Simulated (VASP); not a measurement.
Set up this calculation in VASP 6.6.1, as the native input.

- Task: single point
- Functional: LDA
- Potentials or basis: VASP PAW LDA potentials, release 64 (Ca_sv)
- Cutoff: 500 eV
- k mesh: 5 × 5 × 5
- Occupations: fermi-dirac, width 0.1 eV
- Spin: no spin polarisation
- Dipole correction: no
- Further INCAR settings: ALGO = Normal; EDIFF = 1e-06; NBANDS = 22

The structure of Ca lies in POSCAR:

```
Ca
1.0
    4.8884000000      0.0000000000      0.0000000000
    0.0000000000      4.8884000000      0.0000000000
    0.0000000000      0.0000000000      4.8884000000
Ca
3
Direct
    0.0000000000      0.5000000000      0.5000000000
    0.5000000000      0.0000000000      0.5000000000
    0.5000000000      0.5000000000      0.0000000000
```

This isn't the form of Ca at room conditions, which is fcc.

The input as run:

INCAR

```
PREC     = Accurate       # precision mode
ENCUT    = 500            # plane-wave cutoff, eV
EDIFF    = 1E-6           # SCF threshold, eV
ISMEAR   = -1             # smearing method
SIGMA    = 0.1            # smearing width, eV
LREAL    = F              # projectors in reciprocal space
LASPH    = T              # aspherical terms in the spheres
NELM     = 120            # most SCF steps
ALGO     = Normal         # electronic algorithm
ISIF     = 2              # what is computed and relaxed
LWAVE    = F              # write WAVECAR
LCHARG   = F              # write CHGCAR
GGA      = CA             # functional
NBANDS   = 22             # bands
GGA_COMPAT= F
```

KPOINTS

```
regular mesh
0
Gamma
  5 5 5
```

Potentials or basis: VASP PAW LDA potentials, release 64 (Ca_sv).

Launch:

```bash
$ cat potpaw_LDA.64/Ca_sv/POTCAR > POTCAR
$ mpirun -np 1 vasp_std > vasp.out
```

Results of the run:

| Item | Value |
| --- | --- |
| Pressure | 2.5 GPa |
| Band gap on the k mesh | zero (bands 15 and 16 overlap by 0.57 eV) |

Run time: 16 s on 1 thread of Intel(R) Xeon(R) Platinum 8259CL CPU @ 2.50GHz (Skylake/Cascade Lake), with other jobs on the host, peak memory 0.17 GiB.
